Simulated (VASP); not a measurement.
Runs of VASP 6.6.1 on Ag. The structure is that of space group Fm-3m (No. 225), or close to it. The cells are those of the table. 

```csv
task,cell,k mesh,cutoff (eV),gap on the mesh (eV),pressure (GPa),relaxed volume (Å³/atom)
single point,"a = 2.862 Å, angles 60.1°, 1 atom",9 × 9 × 9,500,none,-0.1,-
single point,"a = 2.985 Å, angles 122.4, 122.4, 85.8°, 1 atom",8 × 8 × 8,500,none,(a),-
relaxation of cell and atoms,"relaxed from a = 2.868 Å, angles 60.0°, 1 atom",24 × 24 × 24,600,none,0.0,16.62
single point,"a = 2.906 Å, angles 122.1, 122.1, 86.4°, 1 atom",8 × 8 × 8,500,none,-0.3,-
single point,"a = 2.869 Å, angles 60.0°, 1 atom",9 × 9 × 9,500,none,-0.5,-
relaxation of cell and atoms,"relaxed from a = 2.985 Å, angles 122.4, 122.4, 85.8°, 1 atom",8 × 8 × 8,500,none,0.2,(b)
single point,"a = 2.866 Å, angles 60.0°, 1 atom",24 × 24 × 24,520,none,-0.3,-
```

Alike in all rows: level PBEsol; potentials or basis VASP PAW PBE potentials, release 64 (Ag); no spin polarisation; smearing gaussian 0.1 eV.

Problem. Fill in the values left out.

Solution. (a) -7.3; (b) 16.70.

Caveats: some runs use coarse meshes; the PAW data sets were made with another functional, which shifts forces and pressure a little.

A k mesh can miss the band edges, and the runs leave out spin-orbit coupling on Ag.

A gap of «none» marks levels without a gap at the run's occupations.

Wall time of the runs: PBEsol single point (5 runs), 8.3 to 26 s each; PBEsol cell relaxation (2 runs), 35 to 50 s each. They ran on one MPI rank of Intel Xeon 6975P-C (Granite Rapids) or Intel Xeon 8259CL. Launch command: `mpirun -np 1 vasp_std > vasp.out`. This isn't a like-for-like benchmark. The hosts were shared with other jobs, which can slow a run.
